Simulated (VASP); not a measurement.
# FeBrCl in VASP: single point with HSE06

Aim: the single point of FeBrCl with HSE06.

Program: VASP 6.6.1. These are calculated values, not measurements. Logs are shortened: lines on timing, memory, paths and dates and some standing lists are left out, and cuts for length are marked.

### 1 The cell of the first run

The cell holds a slab with vacuum, 3 atoms: a = 3.432 Å, b = 3.432 Å, c = 29.954 Å, α = 90.00°, β = 90.00°, γ = 120.00°.

### 2 Single point, HSE06

File POSCAR:

```
FeBrCl
1.0
    3.4321807602      0.0000000000      0.0000000000
   -1.7160903801      2.9723557287      0.0000000000
    0.0000000000      0.0000000000     29.9544944800
Fe Cl Br
1 1 1
Direct
    0.3333333333      0.6666666667      0.2982691466
    0.6666666667      0.3333333333      0.3518851470
    0.6666666667      0.3333333333      0.2512129460
```

File INCAR.step1:

```
SYSTEM = FeBrCl
  PREC = Accurate
  ENCUT = 520
  EDIFF = 1E-5
  ISMEAR = -1
  SIGMA = 0.02
  LREAL = .FALSE.
  LASPH = .TRUE.
  NELM = 80
  ALGO = Normal
  ISIF = 2
  LWAVE = .TRUE.
  LCHARG = .FALSE.
  LDIPOL = .TRUE.
  IDIPOL = 3
  DIPOL = 0.5 0.5 0.300
  NBANDS = 18
  GGA = PE
```

File INCAR.step2:

```
SYSTEM = FeBrCl
  PREC = Accurate
  ENCUT = 520
  EDIFF = 1E-6
  ISMEAR = -1
  SIGMA = 0.02
  LREAL = .FALSE.
  LASPH = .TRUE.
  NELM = 80
  ALGO = Normal
  ISIF = 2
  LWAVE = .FALSE.
  LCHARG = .FALSE.
  LDIPOL = .TRUE.
  IDIPOL = 3
  DIPOL = 0.5 0.5 0.300
  GGA = PE
  LHFCALC = .TRUE.
  HFSCREEN = 0.2079
  PRECFOCK = Normal
  NBANDS = 18
  ISTART = 1
```

File KPOINTS:

```
regular mesh
0
G
  6 6 1
  0 0 0
```

Potentials or basis: VASP PAW PBE potentials, release 64 (Fe, Cl, Br).

On the command line:

```
$ cat potpaw_PBE.64/Fe/POTCAR potpaw_PBE.64/Cl/POTCAR potpaw_PBE.64/Br/POTCAR > POTCAR
$ cp INCAR.step1 INCAR
$ mpirun -np 1 vasp_std > vasp.out
$ cp INCAR.step2 INCAR
$ mpirun -np 1 vasp_std > vasp.out
```

OUTCAR:

```text
SYSTEM = FeBrCl
   PREC = Accurate
   ENCUT = 520
   EDIFF = 1E-6
   ISMEAR = -1
   LREAL = .FALSE.
   LASPH = .TRUE.
   NELM = 80
   ISIF = 2
   GGA = PE
   LHFCALC = .TRUE.
   HFSCREEN = 0.2079
   PRECFOCK = Normal
   ISTART = 1

 ion  position               nearest neighbor table
   1  0.333  0.667  0.298-   3 2.43   3 2.43   3 2.43   2 2.55   2 2.55   2 2.55
   2  0.667  0.333  0.352-   1 2.55   1 2.55   1 2.55
   3  0.667  0.333  0.251-   1 2.43   1 2.43   1 2.43

  LATTYP: Found a hexagonal cell.
 ALAT       =     3.4321807602
 C/A-ratio  =     8.7275398858

  Lattice vectors:

 A1 = (   3.4321807602,   0.0000000000,   0.0000000000)
 A2 = (  -1.7160903801,   2.9723557287,   0.0000000000)
 A3 = (   0.0000000000,   0.0000000000,  29.9544944800)

Analysis of symmetry for initial positions (statically):
=====================================================================
 Subroutine PRICEL returns:
 Original cell was already a primitive cell.

 Routine SETGRP: Setting up the symmetry group for a
 hexagonal supercell.

 Subroutine GETGRP returns: Found  6 space group operations
 (whereof  6 operations were pure point group operations)
 out of a pool of 24 trial point group operations.

The static configuration has the point symmetry C_3v.

Analysis of symmetry for dynamics (positions and initial velocities):
=====================================================================
 Subroutine PRICEL returns:
 Original cell was already a primitive cell.

 Routine SETGRP: Setting up the symmetry group for a
 hexagonal supercell.

 Subroutine GETGRP returns: Found  6 space group operations
 (whereof  6 operations were pure point group operations)
 out of a pool of 24 trial point group operations.

The dynamic configuration has the point symmetry C_3v.

 Subroutine INISYM returns: Found  6 space group operations
 (whereof  6 operations are pure point group operations),
 and found     1 'primitive' translations

----------------------------------------------------------------------------------------

                                     Primitive cell

  volume of cell :     305.5856

  direct lattice vectors                    reciprocal lattice vectors
     3.432180760  0.000000000  0.000000000     0.291359946  0.168216743  0.000000000
    -1.716090380  2.972355729  0.000000000     0.000000000  0.336433486  0.000000000
     0.000000000  0.000000000 29.954494480     0.000000000  0.000000000  0.033383972

  length of vectors
     3.432180760  3.432180760 29.954494480     0.336433486  0.336433486  0.033383972

  position of ions in fractional coordinates (direct lattice)
     0.333333333  0.666666667  0.298269147
     0.666666667  0.333333333  0.351885147
     0.666666667  0.333333333  0.251212946

  ion indices of the primitive-cell ions
   primitive index   ion index
                 1           1
                 2           2
                 3           3

----------------------------------------------------------------------------------------

 KPOINTS: regular mesh

Automatic generation of k-mesh.
 Grid dimensions read from file:
 generate k-points for:    6    6    1

 Generating k-lattice:

  Cartesian coordinates                     Fractional coordinates (reciprocal lattice)
     0.048559991  0.028036124  0.000000000     0.166666667  0.000000000  0.000000000
     0.000000000  0.056072248  0.000000000     0.000000000  0.166666667  0.000000000
     0.000000000  0.000000000  0.033383972     0.000000000  0.000000000  1.000000000

  Length of vectors
     0.056072248  0.056072248  0.033383972

  Shift w.r.t. Gamma in fractional coordinates (k-lattice)
     0.000000000  0.000000000  0.000000000

 Subroutine IBZKPT returns following result:
 ===========================================

 Found      7 irreducible k-points:

 Following reciprocal coordinates:
            Coordinates               Weight
  0.000000  0.000000  0.000000      1.000000
  0.166667  0.000000  0.000000      6.000000
  0.333333  0.000000  0.000000      6.000000
  0.500000 -0.000000  0.000000      3.000000
  0.166667  0.166667  0.000000      6.000000
  0.333333  0.166667  0.000000     12.000000
  0.333333  0.333333  0.000000      2.000000
   k-points           NKPTS =      7   k-points in BZ     NKDIM =     36   number of bands    NBANDS=     18
   number of dos      NEDOS =    301   number of ions     NIONS =      3
   total plane-waves  NPLWV = 175616
   dimension x,y,z NGX =    28 NGY =   28 NGZ =  224
   dimension x,y,z NGXF=    56 NGYF=   56 NGZF=  448
   ions per type =               1   1   1
   NGX,Y,Z   is equivalent  to a cutoff of  13.56, 13.56, 12.43 a.u.
   NGXF,Y,Z  is equivalent  to a cutoff of  27.12, 27.12, 24.86 a.u.
 SYSTEM =  FeBrCl
   PREC   = accura    normal or accurate (medium, high low for compatibility)
   ISTART =      1    job   : 0-new  1-cont  2-samecut
   ICHARG =      0    charge: 1-file 2-atom 10-const
   ISPIN  =      1    spin polarized calculation?
   LNONCOLLINEAR =      F non collinear calculations
   LSORBIT =      F    spin-orbit coupling
   LASPH  =      T    aspherical Exc in radial PAW
   ENCUT  =  520.0 eV  38.22 Ry    6.18 a.u.   6.38  6.38 55.70*2*pi/ulx,y,z
   NELM   =     80;   NELMIN=  2; NELMDL=  0     # of ELM steps
   EDIFF  = 0.1E-05   stopping-criterion for ELM
   LREAL  =      F    real-space projection
   EDIFFG = 0.1E-04   stopping-criterion for IOM
   NSW    =      0    number of steps for IOM
   IBRION =     -1    ionic relax: 0-MD 1-quasi-New 2-CG
   NFREE  =      0    steps in history (QN), initial steepest desc. (CG)
   ISIF   =      2    stress and relaxation
   ISYM   =      3    0-nonsym 1-usesym 2-fastsym
   POTIM  = 0.5000    time-step for ionic-motion
   TEBEG  =    0.0;   TEEND  =   0.0 temperature during run
   PSTRESS=    0.0 pullay stress
   NELECT =      22.0000    total number of electrons
   NUPDOWN=      -1.0000    fix difference up-down
   EMIN   =  10.00;   EMAX   =-10.00  energy-range for DOS
   EFERMI =   0.00;   METHOD = LEGACY
   ISMEAR =    -1;   SIGMA  =   0.02  broadening in eV -4-tet -1-fermi 0-gaus
   EFERMI_NEDOS =   21; number of points for ismear=-14 and -15
   IALGO  =     38    algorithm
   IMIX   =      1    mixing-type and parameters
     AMIX     =   0.40;   BMIX     =  1.00
     AMIX_MAG =   1.60;   BMIX_MAG =  1.00
  volume/ion in A,a.u.               =     101.86       687.40
  Fermi-wavevector in a.u.,A,eV,Ry     =   0.681038  1.286975  6.310558  0.463813
  Thomas-Fermi vector in A             =   1.759704
   LORBIT       =      0    0 simple, 1 ext, 2 COOP (PROOUT), +10 PAW based schemes
   GGA     = PE    functional components
   LHFCALC =     T    Hartree Fock is set to
   PRECFOCK=normal    Normal, Fast or Accurate (Low or Medium for compatibility)
   ENCUT4O =  -1.0   cutoff for four orbital integrals eV
   NKREDX  =     1    reduce k-point grid by
   NKREDY  =     1    reduce k-point grid by
   NKREDZ  =     1    reduce k-point grid by
   AEXX    =    0.2500 exact exchange contribution
   HFSCREEN=    0.2079 screening length (either q_TF or 0.3 A-1)
   HFSCREENC=   0.2079 screening length for correlation (either q_TF or 0.3 A-1)
   ENCUTFOCK=  -1.0 apply spherical cutoff to Coloumb kernel
   IVDW    =     0    specifies the selected vdW correction
   LEPSILON=     F    determine dielectric tensor
   LRPA    =     F    only Hartree local field effects (RPA)
 non-spin polarized calculation
  energy-cutoff  :      520.00
  volume of cell :      305.59
 maximum number of plane-waves:      8289
 NGX is ok and might be reduce to    28
  NGX = 20; NGY = 20; NGZ =180

 number of electron      21.9999998 magnetization

 dipolmoment           0.000000      0.000000      0.119547 electrons x Angstroem

 Free energy of the ion-electron system (eV)
  ---------------------------------------------------
  ext. energy  EPLUGINS =         0.00000000
  ---------------------------------------------------
  free energy    TOTEN  =       -16.49866943 eV

  energy without entropy =      -16.49866943  energy(sigma->0) =      -16.49866943

 E-fermi :  -4.4639     XC(G=0):  -1.8674

 val. band max:       -4.9008177097   @ k =   0.0000   0.0000   0.0000
 cond. band min:      -2.3322120421   @ k =   0.1667   0.0000   0.0000
 fundamental gap:      2.5686056676
 Fermi energy:        -4.4639063991

 k-point     1 :       0.0000    0.0000    0.0000
  band No.  band energies     occupation
      1     -22.7039      2.00000
      2     -20.8156      2.00000
      3     -10.9416      2.00000
      4      -8.0834      2.00000
      5      -8.0834      2.00000
      6      -7.1414      2.00000
      7      -6.9274      2.00000
      8      -6.9274      2.00000
      9      -6.7314      2.00000
     10      -4.9008      2.00000
     11      -4.9008      2.00000
     12      -2.1105      0.00000
     13      -2.1105      0.00000
     14      -0.0469      0.00000
     15       0.8251      0.00000
     16       1.1903      0.00000
     17       1.9827      0.00000
     18       2.5826      0.00000

 k-point     2 :       0.1667    0.0000    0.0000
  band No.  band energies     occupation
      1     -22.4883      2.00000
      2     -20.6654      2.00000
      3     -10.6621      2.00000
      4      -9.0438      2.00000
      5      -8.0956      2.00000
      6      -7.6499      2.00000
      7      -7.1754      2.00000
      8      -7.0052      2.00000
      9      -6.7947      2.00000
     10      -5.3213      2.00000
     11      -5.0396      2.00000
     12      -2.3322      0.00000
     13      -2.0245      0.00000
     14       0.6848      0.00000
     15       1.4573      0.00000
     16       1.8268      0.00000
     17       2.4557      0.00000
     18       3.2006      0.00000

 k-point     3 :       0.3333    0.0000    0.0000
  band No.  band energies     occupation
      1     -22.0050      2.00000
      2     -20.3386      2.00000
      3     -10.8042      2.00000
      4     -10.0409      2.00000
      5      -8.7430      2.00000
      6      -8.2859      2.00000
      7      -7.3846      2.00000
      8      -7.2017      2.00000
      9      -6.8475      2.00000
     10      -5.5855      2.00000
     11      -5.3600      2.00000
     12      -2.1759      0.00000
     13      -1.8422      0.00000
     14       1.7032      0.00000
     15       2.0990      0.00000
     16       2.6834      0.00000
     17       3.0260      0.00000
     18       3.7769      0.00000

 k-point     4 :       0.5000   -0.0000    0.0000
  band No.  band energies     occupation
      1     -21.7290      2.00000
      2     -20.1593      2.00000
      3     -11.6097      2.00000
      4      -9.7159      2.00000
      5      -9.3175      2.00000
      6      -8.4447      2.00000
      7      -7.3881      2.00000
      8      -7.1809      2.00000
      9      -6.8949      2.00000
     10      -5.6540      2.00000
     11      -5.5160      2.00000
     12      -1.9387      0.00000
     13      -1.7585      0.00000
     14       1.0154      0.00000
     15       1.9853      0.00000
     16       3.9319      0.00000
     17       4.3707      0.00000
     18       4.5584      0.00000

 k-point     5 :       0.1667    0.1667    0.0000
  band No.  band energies     occupation
      1     -22.1348      2.00000
      2     -20.4245      2.00000
      3     -10.2203      2.00000
      4     -10.1772      2.00000
      5      -8.5649      2.00000
      6      -8.3313      2.00000
      7      -7.5207      2.00000
      8      -7.0391      2.00000
      9      -6.8321      2.00000
     10      -5.4793      2.00000
     11      -5.4432      2.00000
     12      -2.2697      0.00000
     13      -1.9452      0.00000
     14       1.6355      0.00000
     15       2.4419      0.00000
     16       2.5251      0.00000
     17       3.2071      0.00000
     18       3.8671      0.00000

 k-point     6 :       0.3333    0.1667    0.0000
  band No.  band energies     occupation
      1     -21.7357      2.00000
      2     -20.1617      2.00000
      3     -11.1830      2.00000
      4      -9.7291      2.00000
      5      -9.3053      2.00000
      6      -8.9038      2.00000
      7      -7.7752      2.00000
      8      -7.1432      2.00000
      9      -6.8146      2.00000
     10      -5.8804      2.00000
     11      -5.3585      2.00000
     12      -2.0699      0.00000
     13      -1.8100      0.00000
     14       1.5557      0.00000
     15       3.1129      0.00000
     16       3.6049      0.00000
     17       4.3142      0.00000
     18       4.5786      0.00000

 k-point     7 :       0.3333    0.3333    0.0000
  band No.  band energies     occupation
      1     -21.5960      2.00000
      2     -20.0705      2.00000
      3     -10.6169      2.00000
      4     -10.5537      2.00000
      5      -9.5713      2.00000
      6      -8.6719      2.00000
      7      -8.4684      2.00000
      8      -7.1795      2.00000
      9      -6.6989      2.00000
     10      -6.1614      2.00000
     11      -5.1816      2.00000
     12      -2.1959      0.00000
     13      -1.6148      0.00000
     14       1.8727      0.00000
     15       2.3924      0.00000
     16       5.2271      0.00000
     17       5.4391      0.00000
     18       5.4973      0.00000

------------------------ aborting loop because EDIFF is reached ----------------------------------------

 vacuum level on the upper side and lower side of the slab       (xc-potential included)         1.043        -1.040

  FORCE on cell =-STRESS in cart. coord.  units (eV):
  Direction    XX          YY          ZZ          XY          YZ          ZX
  --------------------------------------------------------------------------------------
  -------------------------------------------------------------------------------------
  Total        0.0578758      0.0578758      0.0059992      0.0000000      0.0000000      0.0000000
  in kB        0.3034411      0.3034411      0.0314536      0.0000000      0.0000000      0.0000000
  external PRESSURE =       0.2127786 kB  Pullay stress =       0.0000000 kB

 VOLUME and BASIS-vectors are now :
 -----------------------------------------------------------------------------
  energy-cutoff  :      520.00
  volume of cell :      305.59
      direct lattice vectors                 reciprocal lattice vectors
     3.432180760  0.000000000  0.000000000     0.291359946  0.168216743  0.000000000
    -1.716090380  2.972355729  0.000000000     0.000000000  0.336433486  0.000000000
     0.000000000  0.000000000 29.954494480     0.000000000  0.000000000  0.033383972

 POSITION                                       TOTAL-FORCE (eV/Angst)
 -----------------------------------------------------------------------------------
     -0.00000      1.98157      8.93450         0.000000      0.000000      0.035446
      1.71609      0.99079     10.54054        -0.000000      0.000000      0.004944
      1.71609      0.99079      7.52496         0.000000      0.000000     -0.040390
 -----------------------------------------------------------------------------------
    total drift:                               -0.000001      0.000000      0.001680

  FREE ENERGIE OF THE ION-ELECTRON SYSTEM (eV)
  ---------------------------------------------------
  free  energy   TOTEN  =       -16.4986694256 eV

  energy  without entropy=      -16.4986694256  energy(sigma->0) =      -16.49866943

 vacuum level on the upper side and lower side of the slab         2.827         0.706
```

Wall time 77 min (1 thread of Intel Xeon 8259CL, shared host); peak memory 0.62 GiB.

What came out:

```yaml
Free_energy: -16.4987 eV
Largest_force: 0.040 eV/Å
Band_gap_on_the_k_mesh: 2.57 eV (least direct gap 2.71 eV)
```

Forces on the atoms (eV/Å):
```
Fe   0.000  0.000  0.035
Cl   0.000  0.000  0.005
Br   0.000  0.000 -0.040
```

Caveat: the PAW data sets were made with another functional, which shifts forces and pressure a little; the run has no spin polarisation. Spin polarisation is off, so any magnetic state and its effect on volume and gap are missing.
